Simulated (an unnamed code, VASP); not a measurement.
Si2Mo: VASP beside the unnamed code

INCAR

```
ALGO = Normal ; EDIFF = 1E-7
EDIFFG = -0.02 ; ENCUT = 600
GGA = PE ; IBRION = 2
ISIF = 3 ; ISMEAR = 0
LASPH = T ; LCHARG = F
LREAL = F ; LWAVE = F
NELM = 100 ; NSW = 70
PREC = Accurate ; SIGMA = 0.1
```

The input KPOINTS:

```
k-points
0
Gamma
  20 20 20
```

Contents of POSCAR:

```
Si2Mo
1.0
   -1.6085980411      1.6085980411      3.9358951794
    1.6085980411     -1.6085980411      3.9358951794
    1.6085980411      1.6085980411     -3.9358951794
Si Mo
2 1
Direct
    0.6647805035      0.6647805035      0.0000000000
    0.3352194965      0.3352194965      0.0000000000
    0.0000000000      0.0000000000      0.0000000000
```

Input for the unnamed code:

```yaml
crystal:
  lattice:
    - [-1.6085980411, 1.6085980411, 3.9358951794]
    - [1.6085980411, -1.6085980411, 3.9358951794]
    - [1.6085980411, 1.6085980411, -3.9358951794]
  atoms:
    - { symbol: Si, position: [0.6647805035, 0.6647805035, 0.0] }
    - { symbol: Si, position: [0.3352194965, 0.3352194965, 0.0] }
    - { symbol: Mo, position: [0.0, 0.0, 0.0] }
basis:
  ecutwfc: 420
kpoints:
  mp_grid: { grid: [20, 20, 20] }
hamiltonian:
  xc: pbe
scf:
  occupations: { method: gaussian, width: 0.1 }
output:
  forces: true
  stress: true
  eigenvalues: true
relax:
  adjacent_minimum: "off"
  f_tol: 0.02
  max_steps: 50
  cell: { stress_tol: 0.1 }
```

Alike in both runs: task relaxation of cell and atoms; functional PBE; k mesh 20 × 20 × 20; occupations gaussian, width 0.1 eV; no spin polarisation.

|  | VASP | unnamed code |
| --- | --- | --- |
| version | VASP 6.6.1 | unnamed code |
| potentials or method | VASP PAW PBE potentials, release 64 (Si, Mo_sv) | scalar-relativistic, plane waves, PAW |
| plane-wave cutoff (eV) | 600 | 420 |
| valence electrons in the cell | 22 | 22 |

|  | VASP | unnamed code | unnamed code less VASP |
| --- | --- | --- | --- |
| gap on the k mesh at the Fermi level, each at its own relaxed structure (eV) | none | none | - |
| relaxed volume (Å³/atom) | 13.58 | 13.58 | 0.000 |
| relaxed length of the cell vector where the two differ most in proportion (Å) | 4.546 | 4.546 | 0.0000 |

A gap of «none» marks a metal or a gap that the smearing closes.

Noted on VASP's run: the relaxation stopped at its first step, so nothing moved.

Run times:

- unnamed code: 49 s of wall time on 1 thread of an Arm Neoverse V1, started by `dft run input.yaml --threads 1 --pin off --max-ram 2560MiB --backend cpu --events-out ev --progress --plain --runs-dir out`.

Each run was timed once on a shared host, so it is rough. The unnamed code's time covers its whole relaxation, of 2 steps. The unnamed code was a development build.
